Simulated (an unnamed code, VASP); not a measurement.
## ZnSnP2 in VASP and in the unnamed code

```
CELL_PARAMETERS angstrom
-2.82375 2.82375 5.66217
2.82375 -2.82375 5.66217
2.82375 2.82375 -5.66217
ATOMIC_POSITIONS crystal
Zn 0.75000 0.25000 0.50000
Zn 0.00000 0.00000 0.00000
Sn 0.25000 0.75000 0.50000
Sn 0.50000 0.50000 0.00000
P 0.37500 0.35362 0.47862
P 0.64638 0.12500 0.02138
P 0.10362 0.62500 0.97862
P 0.87500 0.89638 0.52138
```

Alike in both runs: task relaxation of cell and atoms; functional PBE; k mesh 8 × 8 × 8; occupations gaussian, width 0.02 eV; no spin polarisation.

```csv
,VASP,unnamed code
version,VASP 6.6.1,unnamed code
potentials or method,"VASP PAW PBE potentials, release 64 (Zn, Sn_d, P)","scalar-relativistic, plane waves, PAW"
plane-wave cutoff (eV),500,420
valence electrons in the cell,72,72
```

|  | VASP | unnamed code | unnamed code less VASP |
| --- | --- | --- | --- |
| gap on the k mesh at the Fermi level, each at its own relaxed structure (eV) | 0.69 | 0.68 | -0.010 |
| relaxed volume (Å³/atom) | 23.24 | 23.24 | -0.006 |
| relaxed length of the cell vector where the two differ most in proportion (Å) | 6.996 | 6.996 | -0.0002 |

Time and hardware:

- unnamed code: 5.2 min of wall time on 1 thread of an Arm Neoverse V1, started by `dft run input.yaml --threads 1 --pin off --max-ram 2560MiB --backend cpu --events-out ev --progress --plain --runs-dir out`.

Each run was timed once on a host shared with other jobs, which can slow it. The unnamed code's time covers its whole relaxation, of 5 steps. The unnamed code was a development build.
